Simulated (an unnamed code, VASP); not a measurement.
## Two plane-wave programs on Ga

```
Ga
1.0
     2.35196   -3.98372    0.00000
     2.35196    3.98372    0.00000
     0.00000    0.00000    4.52400
Ga
4
Direct
  0.34510 0.65490 0.41900
  0.15490 0.84510 0.91900
  0.65490 0.34510 0.58100
  0.84510 0.15490 0.08100
```

Alike in both runs: task single point; functional PBEsol; k mesh 6 × 6 × 5; occupations fermi-dirac, width 0.05 eV; no spin polarisation.

```csv
,VASP,unnamed code
version,VASP 6.6.1,unnamed code
potentials or method,"VASP PAW PBE potentials, release 64 (Ga_d)",unnamed-code PAW
plane-wave cutoff (eV),520,420
valence electrons in the cell,52,52
```

The unnamed code gave:

- gap on the k mesh at the Fermi level (eV): none
- pressure (GPa): -4.7
- traceless stress, the component that is largest in VASP (GPa): 1.54
- rms of the force components (eV/Å): 0.016

Question: What did VASP give for the same quantities?

Answer: gap on the k mesh at the Fermi level (eV): none; pressure (GPa): -4.6; traceless stress, the component that is largest in VASP (GPa): 1.54; rms of the force components (eV/Å): 0.014.

VASP's potentials were made for PBE, not for PBEsol. Atom by atom the forces differ by 0.002 eV/Å (rms over components). A gap of «none» marks a metal or a gap that the smearing closes. With one functional, cell and mesh, what is left measures potentials, basis and numerics.

Time and hardware:

|  | VASP | unnamed code |
| --- | --- | --- |
| wall time | not given | 4.3 s |
| run on | 1 core | 2 threads |
| processor | Intel Xeon 6975P-C (Granite Rapids) | Arm Neoverse V1 |
| launch command | `mpirun -np 1 vasp_std > vasp.out` | `dft run input.yaml --threads 2 --pin off --max-ram 5632MiB --backend cpu --events-out ev --progress --plain --runs-dir out` |

Each time is that of a single run on a host shared with other jobs, which can slow it. A time includes anything else that the run computed. The unnamed code was a development build.
